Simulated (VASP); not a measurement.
Input of a VASP 6.6.1 run:

INCAR

```
SYSTEM = Si4BN3
ALGO = Normal
EDIFF = 1E-6
ENCUT = 600
GGA = PE
GGA_COMPAT = .False.
ISIF = 2
ISMEAR = 0
LASPH = .True.
LCHARG = .False.
LREAL = .False.
LWAVE = .False.
NBANDS = 27
NELM = 120
PREC = Accurate
SIGMA = 0.2
```

KPOINTS

```
k-points
0
Gamma
  4 4 3
  0 0 0
```

File POSCAR:

```
Si4BN3
1.0
    3.7398280880      0.0000000000      0.0000000000
    0.0000000000      3.7398280880      0.0000000000
    0.0000000000      0.0000000000      6.6455890449
Si B N
4 1 3
Direct
    0.5000000000      0.5000000000      0.1897073181
    0.5000000000      0.5000000000      0.5581723393
    0.5000000000      0.0000000000     -0.1189697972
    0.0000000000      0.5000000000     -0.1189697972
    0.0000000000      0.0000000000      0.0336564943
    0.5000000000      0.0000000000      0.6205604445
    0.0000000000      0.5000000000      0.6205604445
    0.5000000000      0.5000000000      0.9073391035
```

Potentials or basis: VASP PAW PBE potentials, release 64 (Si, B, N).

Command:

```bash
$ cat potpaw_PBE.64/Si/POTCAR potpaw_PBE.64/B/POTCAR potpaw_PBE.64/N/POTCAR > POTCAR
$ mpirun -np 1 vasp_std > vasp.out
```

**Question.** Predict the band gap on the k mesh.

**Answer.** Zero (bands 17 and 18 overlap by 1.28 eV).

**Question.** Predict the largest force.

**Answer.** 0.076 eV/Å.

**Question.** What does it give for the pressure?

**Answer.** -0.3 GPa.

Forces on the atoms (eV/Å):
```
Si   0.000  0.000 -0.031
Si   0.000  0.000  0.045
Si   0.000  0.000  0.044
Si   0.000  0.000  0.044
B    0.000  0.000  0.001
N    0.000  0.000 -0.076
N    0.000  0.000 -0.076
N    0.000  0.000  0.049
```

Caveat: the k points lie up to 0.42 Å⁻¹ apart, too coarse for converged energies and pressures of a metal.

The PBE single point behind this (8 atoms in its input) took 39 s on one MPI rank of Intel Xeon 8481C. The host was shared with other jobs.
